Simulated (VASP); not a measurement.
# Na (I4/mmm) in VASP: single point with PBEsol

Aim: the single point of Na with PBEsol.

All numbers are computed with VASP 6.6.1; they aren't measurements. Logs are shortened: lines on timing, memory, paths and dates and some standing lists are left out, and cuts for length are marked.

### Step 1. The cell of the first run

The structure is tetragonal, space group I4/mmm (No. 139). The conventional cell has a = 3.777 Å, b = 3.777 Å, c = 5.275 Å, α = 90.00°, β = 90.00°, γ = 90.00°. Within 4.9 Å of Na (site symmetry 4/mmm) lie 12 Na at 3.75 to 3.78 Å.

### Step 2. Single point, PBEsol

Input file INCAR:

```
SYSTEM = Na
ALGO = Normal
EDIFF = 1E-6
ENCUT = 500
GGA = PS
GGA_COMPAT = .FALSE.
ISIF = 2
ISMEAR = 0
LASPH = .TRUE.
LCHARG = .FALSE.
LREAL = .FALSE.
LWAVE = .FALSE.
NBANDS = 10
NELM = 120
PREC = Accurate
SIGMA = 0.05
```

Input file KPOINTS:

```
k-points
0
G
  12 12 12
  0 0 0
```

Input file POSCAR:

```
Na
1.0
   -1.8882910800      1.8882910800      2.6372766800
    1.8882910800     -1.8882910800      2.6372766800
    1.8882910800      1.8882910800     -2.6372766800
Na
1
Direct
    0.0000000000      0.0000000000      0.0000000000
```

Potentials or basis: VASP PAW PBE potentials, release 64 (Na_pv).

The run is started by

```sh
$ cat potpaw_PBE.64/Na_pv/POTCAR > POTCAR
$ mpirun -np 1 vasp_std > vasp.out
```

OUTCAR:

```text
SYSTEM = Na
   EDIFF = 1E-6
   ENCUT = 500
   GGA = PS
   ISIF = 2
   ISMEAR = 0
   LASPH = .TRUE.
   LREAL = .FALSE.
   NELM = 120
   PREC = Accurate

 ion  position               nearest neighbor table
   1  0.000  0.000  0.000-

  LATTYP: Found a body centered tetragonal cell.
 ALAT       =     3.7765821600
 C/A-ratio  =     1.3966473220

  Lattice vectors:

 A1 = (  -1.8882910800,   1.8882910800,   2.6372766800)
 A2 = (   1.8882910800,  -1.8882910800,   2.6372766800)
 A3 = (   1.8882910800,   1.8882910800,  -2.6372766800)

Analysis of symmetry for initial positions (statically):
=====================================================================
 Subroutine PRICEL returns:
 Original cell was already a primitive cell.

 Routine SETGRP: Setting up the symmetry group for a
 body centered tetragonal supercell.

 Subroutine GETGRP returns: Found 16 space group operations
 (whereof 16 operations were pure point group operations)
 out of a pool of 16 trial point group operations.

The static configuration has the point symmetry D_4h.

Analysis of symmetry for dynamics (positions and initial velocities):
=====================================================================
 Subroutine PRICEL returns:
 Original cell was already a primitive cell.

 Routine SETGRP: Setting up the symmetry group for a
 body centered tetragonal supercell.

 Subroutine GETGRP returns: Found 16 space group operations
 (whereof 16 operations were pure point group operations)
 out of a pool of 16 trial point group operations.

The dynamic configuration has the point symmetry D_4h.

 Subroutine INISYM returns: Found 16 space group operations
 (whereof 16 operations are pure point group operations),
 and found     1 'primitive' translations

----------------------------------------------------------------------------------------

                                     Primitive cell

  volume of cell :      37.6144

  direct lattice vectors                    reciprocal lattice vectors
    -1.888291080  1.888291080  2.637276680     0.000000000  0.264789685  0.189589512
     1.888291080 -1.888291080  2.637276680     0.264789685  0.000000000  0.189589512
     1.888291080  1.888291080 -2.637276680     0.264789685  0.264789685  0.000000000

  length of vectors
     3.753200593  3.753200593  3.753200593     0.325665105  0.325665105  0.374469164

  position of ions in fractional coordinates (direct lattice)
     0.000000000  0.000000000  0.000000000

  ion indices of the primitive-cell ions
   primitive index   ion index
                 1           1

----------------------------------------------------------------------------------------

 KPOINTS: k-points

Automatic generation of k-mesh.
 Grid dimensions read from file:
 generate k-points for:   12   12   12

 Generating k-lattice:

  Cartesian coordinates                     Fractional coordinates (reciprocal lattice)
     0.000000000  0.022065807  0.015799126     0.083333333  0.000000000 -0.000000000
     0.022065807  0.000000000  0.015799126     0.000000000  0.083333333 -0.000000000
     0.022065807  0.022065807  0.000000000     0.000000000  0.000000000  0.083333333

  Length of vectors
     0.027138759  0.027138759  0.031205764

  Shift w.r.t. Gamma in fractional coordinates (k-lattice)
     0.000000000  0.000000000  0.000000000

 Subroutine IBZKPT returns following result:
 ===========================================

 Found    163 irreducible k-points:

 Following reciprocal coordinates:
            Coordinates               Weight
  0.000000  0.000000  0.000000      1.000000
  0.083333 -0.000000  0.000000      8.000000
  0.166667 -0.000000  0.000000      8.000000
  0.250000 -0.000000  0.000000      8.000000
  0.333333 -0.000000  0.000000      8.000000
  0.416667  0.000000 -0.000000      8.000000
[... 16 lines left out ...]
  0.500000  0.166667  0.000000     16.000000
 -0.416667  0.166667  0.000000     16.000000
 [... further k-points ...]
   k-points           NKPTS =    163   k-points in BZ     NKDIM =    163   number of bands    NBANDS=     10
   number of dos      NEDOS =    301   number of ions     NIONS =      1
   total plane-waves  NPLWV =  21952
   dimension x,y,z NGX =    28 NGY =   28 NGZ =   28
   dimension x,y,z NGXF=    56 NGYF=   56 NGZF=   56
   ions per type =               1
   NGX,Y,Z   is equivalent  to a cutoff of  12.40, 12.40, 12.40 a.u.
   NGXF,Y,Z  is equivalent  to a cutoff of  24.80, 24.80, 24.80 a.u.
 SYSTEM =  Na
   PREC   = accura    normal or accurate (medium, high low for compatibility)
   ISTART =      0    job   : 0-new  1-cont  2-samecut
   ICHARG =      2    charge: 1-file 2-atom 10-const
   ISPIN  =      1    spin polarized calculation?
   LNONCOLLINEAR =      F non collinear calculations
   LSORBIT =      F    spin-orbit coupling
   LASPH  =      T    aspherical Exc in radial PAW
   ENCUT  =  500.0 eV  36.75 Ry    6.06 a.u.   6.84  6.84  6.84*2*pi/ulx,y,z
   NELM   =    120;   NELMIN=  2; NELMDL= -5     # of ELM steps
   EDIFF  = 0.1E-05   stopping-criterion for ELM
   LREAL  =      F    real-space projection
   EDIFFG = 0.1E-04   stopping-criterion for IOM
   NSW    =      0    number of steps for IOM
   IBRION =     -1    ionic relax: 0-MD 1-quasi-New 2-CG
   NFREE  =      0    steps in history (QN), initial steepest desc. (CG)
   ISIF   =      2    stress and relaxation
   ISYM   =      2    0-nonsym 1-usesym 2-fastsym
   POTIM  = 0.5000    time-step for ionic-motion
   TEBEG  =    0.0;   TEEND  =   0.0 temperature during run
   PSTRESS=    0.0 pullay stress
   NELECT =       7.0000    total number of electrons
   NUPDOWN=      -1.0000    fix difference up-down
   EMIN   =  10.00;   EMAX   =-10.00  energy-range for DOS
   EFERMI =   0.00;   METHOD = LEGACY
   ISMEAR =     0;   SIGMA  =   0.05  broadening in eV -4-tet -1-fermi 0-gaus
   EFERMI_NEDOS =   21; number of points for ismear=-14 and -15
   IALGO  =     38    algorithm
   IMIX   =      4    mixing-type and parameters
     AMIX     =   0.40;   BMIX     =  1.00
     AMIX_MAG =   1.60;   BMIX_MAG =  1.00
  volume/ion in A,a.u.               =      37.61       253.83
  Fermi-wavevector in a.u.,A,eV,Ry     =   0.934666  1.766262 11.886050  0.873600
  Thomas-Fermi vector in A             =   2.061494
   LORBIT       =      0    0 simple, 1 ext, 2 COOP (PROOUT), +10 PAW based schemes
   GGA     = PS    functional components
   LHFCALC =     F    Hartree Fock is set to
   AEXX    =    0.0000 exact exchange contribution
   IVDW    =     0    specifies the selected vdW correction
   LEPSILON=     F    determine dielectric tensor
   LRPA    =     F    only Hartree local field effects (RPA)
 non-spin polarized calculation
 Gauss-broadening in eV      SIGMA  =   0.05
  energy-cutoff  :      500.00
  volume of cell :       37.61
 maximum number of plane-waves:       969
   NGX = 13   NGY = 13   NGZ = 13

 number of electron       6.9999993 magnetization

 Free energy of the ion-electron system (eV)
  ---------------------------------------------------
  ext. energy  EPLUGINS =         0.00000000
  ---------------------------------------------------
  free energy    TOTEN  =        -1.40076593 eV

  energy without entropy =       -1.40038332  energy(sigma->0) =       -1.40057463

 E-fermi :   0.1872     XC(G=0):  -6.4627

 val. band max:        0.1610119846   @ k =  -0.2500  -0.4167   0.1667
 cond. band min:       0.2545108014   @ k =  -0.0833   0.4167   0.0833
 fundamental gap:      0.0934988168
 Fermi energy:         0.1872485091

 k-point     1 :       0.0000    0.0000    0.0000
  band No.  band energies     occupation
      1     -24.5285      2.00000
      2     -24.5284      2.00000
      3     -24.5284      2.00000
      4      -2.9836      2.00000
      5      11.2560      0.00000
      6      11.2560      0.00000
      7      11.2993      0.00000
      8      12.3503      0.00000
      9      12.8119      0.00000
     10      12.8119      0.00000

 k-point     2 :       0.0833   -0.0000    0.0000
  band No.  band energies     occupation
      1     -24.5307      2.00000
      2     -24.5288      2.00000
      3     -24.5287      2.00000
      4      -2.8691      2.00000
      5       9.6681      0.00000
      6      11.0166      0.00000
      7      11.0613      0.00000
      8      12.3705      0.00000
      9      13.2159      0.00000
     10      13.2307      0.00000

 k-point     3 :       0.1667   -0.0000    0.0000
  band No.  band energies     occupation
      1     -24.5369      2.00000
      2     -24.5297      2.00000
      3     -24.5295      2.00000
      4      -2.5273      2.00000
      5       7.6457      0.00000
      6      10.6391      0.00000
      7      10.7105      0.00000
      8      11.9566      0.00000
      9      13.6982      0.00000
     10      13.8685      0.00000

 k-point     4 :       0.2500   -0.0000    0.0000
  band No.  band energies     occupation
      1     -24.5453      2.00000
      2     -24.5309      2.00000
      3     -24.5306      2.00000
      4      -1.9625      2.00000
      5       5.7349      0.00000
      6      10.3600      0.00000
      7      10.4585      0.00000
      8      11.6175      0.00000
      9      12.7893      0.00000
     10      13.0270      0.00000
[... 222 lines left out ...]
 k-point    22 :       0.4167    0.1667    0.0000
  band No.  band energies     occupation
      1     -24.5589      2.00000
      2     -24.5392      2.00000
      3     -24.5342      2.00000
      4       0.9310      0.00000
      5       1.8675      0.00000
      6       6.8593      0.00000
      7       9.2144      0.00000
      8      10.1020      0.00000
      9      13.2166      0.00000
     10      14.2723      0.00000

 k-point    23 :       0.5000    0.1667    0.0000
  band No.  band energies     occupation
      1     -24.5586      2.00000
      2     -24.5381      2.00000
      3     -24.5349      2.00000
      4       0.5370      0.00000
      5       2.3303      0.00000
      6       7.2385      0.00000
      7       8.8680      0.00000
      8       9.7348      0.00000
      9      13.6517      0.00000
     10      14.6384      0.00000

 k-point    24 :      -0.4167    0.1667    0.0000
  band No.  band energies     occupation
      1     -24.5549      2.00000
      2     -24.5363      2.00000
      3     -24.5348      2.00000
      4      -0.4980      2.00000
      5       3.8142      0.00000
      6       7.7821      0.00000
      7       8.7117      0.00000
      8       9.6009      0.00000
      9      14.1164      0.00000
     10      14.2974      0.00000

 [... further k-points ...]

------------------------ aborting loop because EDIFF is reached ----------------------------------------

  FORCE on cell =-STRESS in cart. coord.  units (eV):
  Direction    XX          YY          ZZ          XY          YZ          ZX
  --------------------------------------------------------------------------------------
  -------------------------------------------------------------------------------------
  Total       -0.0739495     -0.0739495     -0.0596416      0.0000000     -0.0000000      0.0000000
  in kB       -3.1498691     -3.1498691     -2.5404224      0.0000000     -0.0000000      0.0000000
  external PRESSURE =      -2.9467202 kB  Pullay stress =       0.0000000 kB

 VOLUME and BASIS-vectors are now :
 -----------------------------------------------------------------------------
  energy-cutoff  :      500.00
  volume of cell :       37.61
      direct lattice vectors                 reciprocal lattice vectors
    -1.888291080  1.888291080  2.637276680     0.000000000  0.264789685  0.189589512
     1.888291080 -1.888291080  2.637276680     0.264789685  0.000000000  0.189589512
     1.888291080  1.888291080 -2.637276680     0.264789685  0.264789685  0.000000000

 POSITION                                       TOTAL-FORCE (eV/Angst)
 -----------------------------------------------------------------------------------
      0.00000      0.00000      0.00000        -0.000000     -0.000000     -0.000000
 -----------------------------------------------------------------------------------
    total drift:                               -0.000000     -0.000000     -0.000000

  FREE ENERGIE OF THE ION-ELECTRON SYSTEM (eV)
  ---------------------------------------------------
  free  energy   TOTEN  =        -1.4007659301 eV

  energy  without entropy=       -1.4003833227  energy(sigma->0) =       -1.40057463
```

It took 21 s on 1 thread of Intel Xeon Platinum 8488C (Sapphire Rapids), shared host; peak memory 0.18 GiB.

What came out:

| Item | Value |
| --- | --- |
| Free energy | -1.4008 eV |
| Pressure | -0.3 GPa |
| Band gap on the k mesh | zero (an odd number of electrons rules out a gap without spin polarisation) |

Caveat: the PAW data sets were made with another functional, which shifts forces and pressure a little.

The gap in the log of VASP goes by the Fermi energy; the results here count the filled bands.